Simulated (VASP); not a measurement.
Input of a VASP 6.6.1 run:

File INCAR:

```
ALGO     = Normal         # electronic algorithm
EDIFF    = 1E-6           # SCF threshold, eV
ENCUT    = 600            # plane-wave cutoff, eV
GGA      = PE             # functional
GGA_COMPAT= False        
ISIF     = 2              # what is computed and relaxed
ISMEAR   = 0              # smearing method
IVDW     = 12             # dispersion correction
LASPH    = True           # aspherical terms in the spheres
LCHARG   = False          # write CHGCAR
LREAL    = False          # projectors in reciprocal space
LWAVE    = False          # write WAVECAR
NBANDS   = 14             # bands
NELM     = 120            # most SCF steps
PREC     = Accurate       # precision mode
SIGMA    = 0.1            # smearing width, eV
```

Contents of KPOINTS:

```
k-points
0
Gamma
  8 8 8
```

Contents of POSCAR:

```
HfN
1.0
    0.0000000000      2.2500000000      2.2500000000
    2.2500000000      0.0000000000      2.2500000000
    2.2500000000      2.2500000000      0.0000000000
Hf N
1 1
Direct
    0.0000000000      0.0000000000      0.0000000000
    0.5000000000      0.5000000000      0.5000000000
```

Potentials or basis: VASP PAW PBE potentials, release 64 (Hf_pv, N).

Launch:

```bash
$ cat potpaw_PBE.64/Hf_pv/POTCAR potpaw_PBE.64/N/POTCAR > POTCAR
$ mpirun -np 1 vasp_std > vasp.out
```

Q: What does it give for the dispersion energy per atom?

A: -0.391 eV.

Q: What does it give for the band gap on the k mesh?

A: Zero (an odd number of electrons rules out a gap without spin polarisation).

Caveat: spin-orbit coupling is left out, which moves the levels of the heavy elements; an odd number of electrons without spin polarisation forces a metal; a magnetic or distorted state may lie lower.

The PBE+D3(BJ) single point behind this (2 atoms in its input) needed 24 s of wall time on one MPI rank of Intel Xeon (Emerald Rapids). The host was shared, so the time is rough.
